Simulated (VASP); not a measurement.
Crystal: ZrN.

```
CELL_PARAMETERS angstrom
0.00000 2.34256 2.34256
2.34256 0.00000 2.34256
2.34256 2.34256 0.00000
ATOMIC_POSITIONS crystal
Zr 0.00000 0.00000 0.00000
N 0.50000 0.50000 0.50000
```

Base run:

| Property | Result |
| --- | --- |
| Program | VASP 6.6.1 |
| Functional | PBE |
| Potentials or basis | VASP PAW PBE potentials, release 64 (Zr_sv, N) |
| Cutoff | 600 eV |
| k mesh | 18 × 18 × 18 |
| Occupations | gaussian, width 0.15 eV |
| Spin | collinear spin |
| Starting moments | [0.5, 0.0] μB |
| Fixed moment | 0.5 μB |

Its results: pressure -11.4 GPa; site moments Zr +0.29; N +0.04 μB.

Problem. After a change of settings the same cell gave: pressure -6.8 GPa; site moments Zr +0.57; N +0.08 μB. Which change was it?
A. fixed moment from 0.5 μB to 1 μB; moments at the start from [0.5, 0.0] to [1.0, 0.0]
B. fixed moment from 0.5 μB to 0.4 μB; moments at the start from [0.5, 0.0] to [0.4, 0.0]
C. fixed moment from 0.5 μB to 0.2 μB; moments at the start from [0.5, 0.0] to [0.2, 0.0]

Solution. A.

Caveats: the cell stands under tension; the total moment is fixed, so each spin has its own Fermi level and the state may be an excited one.

Run times: 4 timed runs behind this (PBE single point; inputs of 2 atoms) needed 4.4 to 6.3 min of wall time each, on one MPI rank of virtual AMD Turin. Launch command: `mpirun -np 1 vasp_std > vasp.out`. The hosts were shared, so the times are rough.
